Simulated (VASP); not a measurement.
Wanted: the native input for a VASP 6.6.1 run.

```yaml
Task: single point
Functional: PBE
Potentials_or_basis: VASP PAW PBE potentials, release 64 (Ca_sv, F)
Cutoff: 520 eV
k_mesh: 2 × 2 × 2
Occupations: gaussian, width 0.01 eV
Spin: no spin polarisation
Dipole_correction: no
Further_INCAR_settings: ALGO = Normal; EDIFF = 1e-06; NBANDS = 33
```

The structure of CaF2 lies in POSCAR:

```
CaF2
1.0
    0.0000000000      5.4620000000      5.4620000000
    2.7310000000      0.0000000000      2.7310000000
    2.7310000000      2.7310000000      0.0000000000
Ca F
2 4
Direct
    0.0004316185      0.0013271695      0.0008661662
    0.4994096485     -0.0000400952      0.0008595752
    0.1243771512      0.2488421824      0.2487561333
    0.3756184548      0.7470984987      0.7499483706
    0.6244924021      0.2498222263      0.2491261443
    0.8758468510      0.7515216038      0.7485289271
```

These files were run (other wordings do the same):

INCAR

```
  PREC = Accurate
  ENCUT = 520
  EDIFF = 1E-6
  ISMEAR = 0
  SIGMA = 0.01
  LREAL = False
  LASPH = True
  NELM = 120
  ALGO = Normal
  ISIF = 2
  LWAVE = False
  LCHARG = False
  GGA = PE
  NBANDS = 33
  GGA_COMPAT = False
```

KPOINTS

```
Automatic mesh
0
Gamma
  2 2 2
```

Potentials or basis: VASP PAW PBE potentials, release 64 (Ca_sv, F).

Launch:

```bash
$ cat potpaw_PBE.64/Ca_sv/POTCAR potpaw_PBE.64/F/POTCAR > POTCAR
$ mpirun -np 1 vasp_std > vasp.out
```

It gave:

| Property | Result |
| --- | --- |
| Pressure | 2.7 GPa |
| Largest force | 0.095 eV/Å |
| Band gap on the k mesh | 7.27 eV |

Caveat: the k points lie up to 0.95 Å⁻¹ apart, too coarse for converged energies, forces and pressures.

Wall time 25 s on 1 thread of Intel(R) Xeon(R) Platinum 8259CL CPU @ 2.50GHz (Skylake/Cascade Lake), with other jobs on the host, peak memory 0.22 GiB.
